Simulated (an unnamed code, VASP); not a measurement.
Two plane-wave programs on Si2As

```xyz
6
Lattice="4.6309 0.0000 0.0000 0.0000 5.6520 0.0000 0.0000 0.0000 3.5284" Properties=species:S:1:pos:R:3 pbc="T T T"
Si    0.9280    2.1404    0.0000
Si    3.7029    3.5116    0.0000
Si    3.2435    0.6856    1.7642
Si    1.3874    4.9664    1.7642
As    0.0000    0.0000    0.0000
As    2.3155    2.8260    1.7642
```

Alike in both runs: task relaxation of cell and atoms; functional PBE; k mesh 4 × 4 × 6; occupations gaussian, width 0.1 eV; no spin polarisation.

```csv
,VASP,unnamed code
version,VASP 6.6.1,unnamed code
potentials or method,"VASP PAW PBE potentials, release 64 (Si, As)","scalar-relativistic, plane waves, PAW"
plane-wave cutoff (eV),600,420
valence electrons in the cell,26,46
```

VASP gave:

- gap on the k mesh at the Fermi level, each at its own relaxed structure (eV): none
- relaxed volume (Å³/atom): 19.54
- relaxed length of the cell vector where the two differ most in proportion (Å): 5.212

Task: Which values does the unnamed code return?

Result: gap on the k mesh at the Fermi level, each at its own relaxed structure (eV): none; relaxed volume (Å³/atom): 19.44; relaxed length of the cell vector where the two differ most in proportion (Å): 5.152.

A gap of «none» marks a metal or a gap that the smearing closes. VASP's potentials hold 26 valence electrons a cell and the unnamed code's 46, so a difference there can come from the potentials and not from the codes.

Noted on VASP's run: the volume moved by over 15 %.

Run times:

- unnamed code: 57 s of wall time on 1 thread of an Arm Neoverse V1, started by `dft run input.yaml --threads 1 --pin off --max-ram 2560MiB --backend cpu --events-out ev --progress --plain --runs-dir out`.

Each time is that of a single run on a host shared with other jobs, which can slow it. The unnamed code's time covers its whole relaxation, of 7 steps. The unnamed code was a development build.
